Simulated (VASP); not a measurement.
# C in VASP: notebook

C is run at these levels: PBE; tasks: single point.

All numbers are computed with VASP 6.6.1; they aren't measurements. Logs are shortened: lines on timing, memory, paths and dates and some standing lists are left out, and cuts for length are marked.

## (1) The cell of the first run

The cell holds a slab with vacuum, 32 atoms: a = 9.864 Å, b = 9.864 Å, c = 11.000 Å, α = 90.00°, β = 90.00°, γ = 120.00°.

## (2) Single point, PBE

File INCAR:

```
SYSTEM = C
PREC = Accurate
ENCUT = 520
EDIFF = 1E-6
ISMEAR = -1
SIGMA = 0.02
LREAL = Auto
LASPH = .True.
NELM = 120
ALGO = Normal
ISIF = 2
LWAVE = .False.
LCHARG = .True.
GGA = PE
LELF = .True.
LVHAR = .True.
NBANDS = 86
GGA_COMPAT = .False.
NELMDL = -8
```

File KPOINTS:

```
regular mesh
0
Gamma
  1 1 1
  0 0 0
```

File POSCAR:

```
C
1.0
    9.8640002408      0.0000000000      0.0000000000
   -4.9320001204      8.5424747915      0.0000000000
    0.0000000000      0.0000000000     11.0000000000
C
32
Direct
    0.0000000000      0.0000000000      0.0909091000
    0.1666666667      0.0833333333      0.0909091000
    0.0000000000      0.2500000000      0.0909091000
    0.1666666667      0.3333333333      0.0909091000
    0.0000000000      0.5000000000      0.0909091000
    0.1666666667      0.5833333333      0.0909091000
    0.0000000000      0.7500000000      0.0909091000
    0.1666666667      0.8333333333      0.0909091000
    0.2500000000      0.0000000000      0.0909091000
    0.4166666667      0.0833333333      0.0909091000
    0.2500000000      0.2500000000      0.0909091000
    0.4166666667      0.3333333333      0.0909091000
    0.2500000000      0.5000000000      0.0909091000
    0.4166666667      0.5833333333      0.0909091000
    0.2500000000      0.7500000000      0.0909091000
    0.4166666667      0.8333333333      0.0909091000
    0.5000000000      0.0000000000      0.0909091000
    0.6666666667      0.0833333333      0.0909091000
    0.5000000000      0.2500000000      0.0909091000
    0.6666666667      0.3333333333      0.0909091000
    0.5000000000      0.5000000000      0.0909091000
    0.6666666667      0.5833333333      0.0909091000
    0.5000000000      0.7500000000      0.0909091000
    0.6666666667      0.8333333333      0.0909091000
    0.7500000000      0.0000000000      0.0909091000
    0.9166666667      0.0833333333      0.0909091000
    0.7500000000      0.2500000000      0.0909091000
    0.9166666667      0.3333333333      0.0909091000
    0.7500000000      0.5000000000      0.0909091000
    0.9166666667      0.5833333333      0.0909091000
    0.7500000000      0.7500000000      0.0909091000
    0.9166666667      0.8333333333      0.0909091000
```

Potentials or basis: VASP PAW PBE potentials, release 64 (C).

Launch:

```
$ cat potpaw_PBE.64/C/POTCAR > POTCAR
$ mpirun -np 1 vasp_gam > vasp.out
```

OUTCAR:

```text
SYSTEM = C
   PREC = Accurate
   ENCUT = 520
   EDIFF = 1E-6
   ISMEAR = -1
   LREAL = Auto
   LASPH = .True.
   NELM = 120
   ISIF = 2
   GGA = PE
   NELMDL = -8

 ion  position               nearest neighbor table
   1  0.000  0.000  0.091-  26 1.42   2 1.42  32 1.42
   2  0.167  0.083  0.091-   9 1.42   1 1.42  11 1.42
   3  0.000  0.250  0.091-  28 1.42   4 1.42  26 1.42
   4  0.167  0.333  0.091-  11 1.42   3 1.42  13 1.42
   5  0.000  0.500  0.091-  30 1.42   6 1.42  28 1.42
   6  0.167  0.583  0.091-  13 1.42   5 1.42  15 1.42
[... 24 lines left out ...]
  31  0.750  0.750  0.091-  24 1.42  32 1.42  22 1.42
  32  0.917  0.833  0.091-   7 1.42  31 1.42   1 1.42

  LATTYP: Found a hexagonal cell.
 ALAT       =     9.8640002408
 C/A-ratio  =     1.1151662339

  Lattice vectors:

 A1 = (   9.8640002408,   0.0000000000,   0.0000000000)
 A2 = (  -4.9320001204,   8.5424747915,   0.0000000000)
 A3 = (   0.0000000000,   0.0000000000,  11.0000000000)

Analysis of symmetry for initial positions (statically):
=====================================================================
 Subroutine PRICEL returns following result:

  LATTYP: Found a hexagonal cell.
 ALAT       =     2.4660000602
 C/A-ratio  =     4.4606649357

  Lattice vectors:

 A1 = (   2.4660000602,   0.0000000000,   0.0000000000)
 A2 = (  -1.2330000301,   2.1356186979,   0.0000000000)
 A3 = (   0.0000000000,   0.0000000000,  11.0000000000)

  16 primitive cells build up your supercell.

 Routine SETGRP: Setting up the symmetry group for a
 hexagonal supercell.

 Subroutine GETGRP returns: Found 24 space group operations
 (whereof  6 operations were pure point group operations)
 out of a pool of 24 trial point group operations.

The static configuration has the point symmetry C_3v.
 The point group associated with its full space group is D_6h.

Analysis of symmetry for dynamics (positions and initial velocities):
=====================================================================
 Subroutine PRICEL returns following result:

  LATTYP: Found a hexagonal cell.
 ALAT       =     2.4660000602
 C/A-ratio  =     4.4606649357

  Lattice vectors:

 A1 = (   2.4660000602,   0.0000000000,   0.0000000000)
 A2 = (  -1.2330000301,   2.1356186979,   0.0000000000)
 A3 = (   0.0000000000,   0.0000000000,  11.0000000000)

  16 primitive cells build up your supercell.

 Routine SETGRP: Setting up the symmetry group for a
 hexagonal supercell.

 Subroutine GETGRP returns: Found 24 space group operations
 (whereof  6 operations were pure point group operations)
 out of a pool of 24 trial point group operations.

The dynamic configuration has the point symmetry C_3v.
 The point group associated with its full space group is D_6h.

 Subroutine INISYM returns: Found 24 space group operations
 (whereof  6 operations are pure point group operations),
 and found    16 'primitive' translations

----------------------------------------------------------------------------------------

                                     Primitive cell

  volume of cell :      57.9308

  direct lattice vectors                    reciprocal lattice vectors
     2.466000060  0.000000000  0.000000000     0.405514994  0.234124191  0.000000000
    -1.233000030  2.135618698  0.000000000     0.000000000  0.468248382  0.000000000
     0.000000000  0.000000000 11.000000000     0.000000000  0.000000000  0.090909091

  length of vectors
     2.466000060  2.466000060 11.000000000     0.468248382  0.468248382  0.090909091

  position of ions in fractional coordinates (direct lattice)
     0.000000000  0.000000000  0.090909100
     0.666666667  0.333333333  0.090909100

  ion indices of the primitive-cell ions
   primitive index   ion index
                 1           1
                 2          26

----------------------------------------------------------------------------------------

 KPOINTS: regular mesh

Automatic generation of k-mesh.
 Grid dimensions read from file:
 generate k-points for:    1    1    1

 Generating k-lattice:

  Cartesian coordinates                     Fractional coordinates (reciprocal lattice)
     0.101378749  0.058531048  0.000000000     1.000000000  0.000000000  0.000000000
     0.000000000  0.117062096  0.000000000     0.000000000  1.000000000  0.000000000
     0.000000000  0.000000000  0.090909091     0.000000000  0.000000000  1.000000000

  Length of vectors
     0.117062096  0.117062096  0.090909091

  Shift w.r.t. Gamma in fractional coordinates (k-lattice)
     0.000000000  0.000000000  0.000000000

 Subroutine IBZKPT returns following result:
 ===========================================

 Found      1 irreducible k-points:

 Following reciprocal coordinates:
            Coordinates               Weight
  0.000000  0.000000  0.000000      1.000000
   k-points           NKPTS =      1   k-points in BZ     NKDIM =      1   number of bands    NBANDS=     86
   number of dos      NEDOS =    301   number of ions     NIONS =     32
   total plane-waves  NPLWV = 537600
   dimension x,y,z NGX =    80 NGY =   80 NGZ =   84
   dimension x,y,z NGXF=   160 NGYF=  160 NGZF=  168
   ions per type =              32
   NGX,Y,Z   is equivalent  to a cutoff of  13.48, 13.48, 12.70 a.u.
   NGXF,Y,Z  is equivalent  to a cutoff of  26.97, 26.97, 25.39 a.u.
 SYSTEM =  C
   PREC   = accura    normal or accurate (medium, high low for compatibility)
   ISTART =      0    job   : 0-new  1-cont  2-samecut
   ICHARG =      2    charge: 1-file 2-atom 10-const
   ISPIN  =      1    spin polarized calculation?
   LNONCOLLINEAR =      F non collinear calculations
   LSORBIT =      F    spin-orbit coupling
   LASPH  =      T    aspherical Exc in radial PAW
   ENCUT  =  520.0 eV  38.22 Ry    6.18 a.u.  18.34 18.34 20.45*2*pi/ulx,y,z
   NELM   =    120;   NELMIN=  2; NELMDL= -8     # of ELM steps
   EDIFF  = 0.1E-05   stopping-criterion for ELM
   LREAL  =      T    real-space projection
   EDIFFG = 0.1E-04   stopping-criterion for IOM
   NSW    =      0    number of steps for IOM
   IBRION =     -1    ionic relax: 0-MD 1-quasi-New 2-CG
   NFREE  =      0    steps in history (QN), initial steepest desc. (CG)
   ISIF   =      2    stress and relaxation
   ISYM   =      2    0-nonsym 1-usesym 2-fastsym
   POTIM  = 0.5000    time-step for ionic-motion
   TEBEG  =    0.0;   TEEND  =   0.0 temperature during run
   PSTRESS=    0.0 pullay stress
   NELECT =     128.0000    total number of electrons
   NUPDOWN=      -1.0000    fix difference up-down
   EMIN   =  10.00;   EMAX   =-10.00  energy-range for DOS
   EFERMI =   0.00;   METHOD = LEGACY
   ISMEAR =    -1;   SIGMA  =   0.02  broadening in eV -4-tet -1-fermi 0-gaus
   EFERMI_NEDOS =   21; number of points for ismear=-14 and -15
   IALGO  =     38    algorithm
   IMIX   =      4    mixing-type and parameters
     AMIX     =   0.40;   BMIX     =  1.00
     AMIX_MAG =   1.60;   BMIX_MAG =  1.00
  volume/ion in A,a.u.               =      28.97       195.47
  Fermi-wavevector in a.u.,A,eV,Ry     =   0.846191  1.599069  9.742302  0.716039
  Thomas-Fermi vector in A             =   1.961499
   LORBIT       =      0    0 simple, 1 ext, 2 COOP (PROOUT), +10 PAW based schemes
   GGA     = PE    functional components
   LHFCALC =     F    Hartree Fock is set to
   AEXX    =    0.0000 exact exchange contribution
   IVDW    =     0    specifies the selected vdW correction
   LEPSILON=     F    determine dielectric tensor
   LRPA    =     F    only Hartree local field effects (RPA)
 non-spin polarized calculation
  energy-cutoff  :      520.00
  volume of cell :      926.89
 maximum number of plane-waves:     12471
 NGX is ok and might be reduce to    80

 number of electron     128.0000003 magnetization

 Free energy of the ion-electron system (eV)
  ---------------------------------------------------
  ext. energy  EPLUGINS =         0.00000000
  ---------------------------------------------------
  free energy    TOTEN  =      -295.74291987 eV

  energy without entropy =     -295.74291987  energy(sigma->0) =     -295.74291987

 E-fermi :  -3.2879     XC(G=0):  -3.8876

 val. band max:       -3.8675412053   @ k =   0.0000   0.0000   0.0000
 cond. band min:       0.1695524330   @ k =   0.0000   0.0000   0.0000
 fundamental gap:      4.0370936383
 Fermi energy:        -3.2878833875

 k-point     1 :       0.0000    0.0000    0.0000
  band No.  band energies     occupation
      1     -21.0279      2.00000
      2     -19.5624      2.00000
      3     -19.5624      2.00000
      4     -19.5624      2.00000
      5     -19.5624      2.00000
      6     -19.5624      2.00000
[... 68 lines left out ...]
     75       2.9736      0.00000
     76       3.6666      0.00000
 [bands above 76 left out]

------------------------ aborting loop because EDIFF is reached ----------------------------------------

  FORCE on cell =-STRESS in cart. coord.  units (eV):
  Direction    XX          YY          ZZ          XY          YZ          ZX
  --------------------------------------------------------------------------------------
  -------------------------------------------------------------------------------------
  Total        0.2880775      0.2880775     -0.1551372      0.0000000     -0.0000000     -0.0000000
  in kB        0.4979554      0.4979554     -0.2681618      0.0000000     -0.0000000     -0.0000000
  external PRESSURE =       0.2425830 kB  Pullay stress =       0.0000000 kB

 VOLUME and BASIS-vectors are now :
 -----------------------------------------------------------------------------
  energy-cutoff  :      520.00
  volume of cell :      926.89
      direct lattice vectors                 reciprocal lattice vectors
     9.864000241  0.000000000  0.000000000     0.101378749  0.058531048  0.000000000
    -4.932000120  8.542474792  0.000000000     0.000000000  0.117062096  0.000000000
     0.000000000  0.000000000 11.000000000     0.000000000  0.000000000  0.090909091

 POSITION                                       TOTAL-FORCE (eV/Angst)
 -----------------------------------------------------------------------------------
      0.00000      0.00000      1.00000         0.000000      0.000000      0.000000
      1.23300      0.71187      1.00000        -0.000000     -0.000000      0.000000
     -1.23300      2.13562      1.00000         0.000000      0.000000     -0.000000
      0.00000      2.84749      1.00000        -0.000000     -0.000000      0.000000
     -2.46600      4.27124      1.00000         0.000000      0.000000     -0.000000
     -1.23300      4.98311      1.00000        -0.000000     -0.000000     -0.000000
[... 24 lines left out ...]
      3.69900      6.40686      1.00000         0.000000      0.000000      0.000000
      4.93200      7.11873      1.00000        -0.000000      0.000000      0.000000
 -----------------------------------------------------------------------------------
    total drift:                               -0.000023      0.000013     -0.000076

  FREE ENERGIE OF THE ION-ELECTRON SYSTEM (eV)
  ---------------------------------------------------
  free  energy   TOTEN  =      -295.7429198729 eV

  energy  without entropy=     -295.7429198729  energy(sigma->0) =     -295.74291987
```

Run time: 4.4 min. Hardware: 1 thread of Intel Xeon 8481C, shared host; peak memory 0.89 GiB.

Results:

```
Free energy : -295.7429 eV
```

Caveat: the k points lie up to 0.74 Å⁻¹ apart; there is no dipole correction, which matters where the two faces differ.

[end of part 1 of 2]
